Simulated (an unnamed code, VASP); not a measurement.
**CaPtC4N4 in VASP and in the unnamed code**

```
Ca Pt C N
1.0
     3.69380   -4.05751    0.00000
     3.69380    4.05751    0.00000
     0.00000    0.00000    7.84017
Ca Pt C N
1 1 4 4
Cartesian
  0.0000 0.0000 0.0000
  3.6938 0.0000 3.9201
  3.6938 2.2214 6.1171
  3.6938 -2.2214 1.7231
  3.6938 2.2214 1.7231
  3.6938 -2.2214 6.1171
  3.6938 1.3824 5.3033
  3.6938 -1.3824 2.5369
  3.6938 1.3824 2.5369
  3.6938 -1.3824 5.3033
```

Alike in both runs: functional PBE; k mesh 4 × 4 × 4; occupations gaussian, width 0.1 eV; no spin polarisation.

The unnamed code relaxed the structure, and its values are those at the end. VASP's run is a single point on that final structure, the one shown.

|  | VASP | unnamed code |
| --- | --- | --- |
| version | VASP 6.6.1 | unnamed code |
| potentials or method | VASP PAW PBE potentials, release 64 (Ca_sv, Pt_sv_GW, C, N) | scalar-relativistic, plane waves, PAW |
| plane-wave cutoff (eV) | 700 | 420 |
| valence electrons in the cell | 64 | 64 |

```tsv
	VASP	unnamed code	unnamed code less VASP
gap on the k mesh at the Fermi level (eV)	3.77	3.76	-0.010
least direct gap on the mesh (eV)	3.85	3.85	0.000
pressure (GPa)	0.2	0.0	-0.24
rms of the force components (eV/Å)	0.179	0.005	-0.1735
```

One of these differences is far larger than is usual between the two programs; its cause wasn't traced.

Neither program's run includes spin-orbit coupling. Noted on VASP's run: the standard files for N, O and F lose accuracy on very short bonds.

Time and hardware:

- unnamed code: 68 s of wall time on 1 thread of an Intel Xeon Platinum 8488C (Sapphire Rapids), started by `dft run input.yaml --threads 1 --pin off --max-ram 2560MiB --backend cpu --events-out ev --progress --plain --runs-dir out`.

Each run was timed once on a shared host, so it is rough. The unnamed code's time covers its whole relaxation, of 8 steps. The unnamed code was a development build. These times show the scale of the cost.
